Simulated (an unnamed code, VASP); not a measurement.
One calculation of Mn, two programs

```xyz
2
Lattice="0.0000 2.4388 2.4388 2.4388 0.0000 2.4388 2.4388 2.4388 0.0000" Properties=species:S:1:pos:R:3 pbc="T T T"
Mn    0.6097    0.6097    0.6097
Mn    4.2680    4.2680    4.2680
```

Alike in both runs: task single point; functional BLYP; k mesh 12 × 12 × 12; occupations fermi-dirac, width 0.05 eV; collinear spin.

|  | VASP | unnamed code |
| --- | --- | --- |
| version | VASP 6.6.1 | unnamed code |
| potentials or method | VASP PAW PBE potentials, release 64 (Mn_pv) | plane waves (420 eV) with PAW, scalar-relativistic |
| plane-wave cutoff (eV) | 520 | 420 |
| valence electrons in the cell | 26 | 30 |

```tsv
	VASP	unnamed code	unnamed code less VASP
pressure (GPa)	18.3	17.4	-0.92
net moment per atom (μB)	0.00	0.00	0.000
size of the moment on the site where the two differ most (μB)	1.14	1.04	-0.103
```

VASP's potentials were made for PBE, not for BLYP. Site moments also hang on the region over which each program counts them. With one functional, cell and mesh, what is left measures potentials, basis and numerics. VASP's potentials hold 26 valence electrons a cell and the unnamed code's 30, so a difference there can come from the potentials and not from the codes.
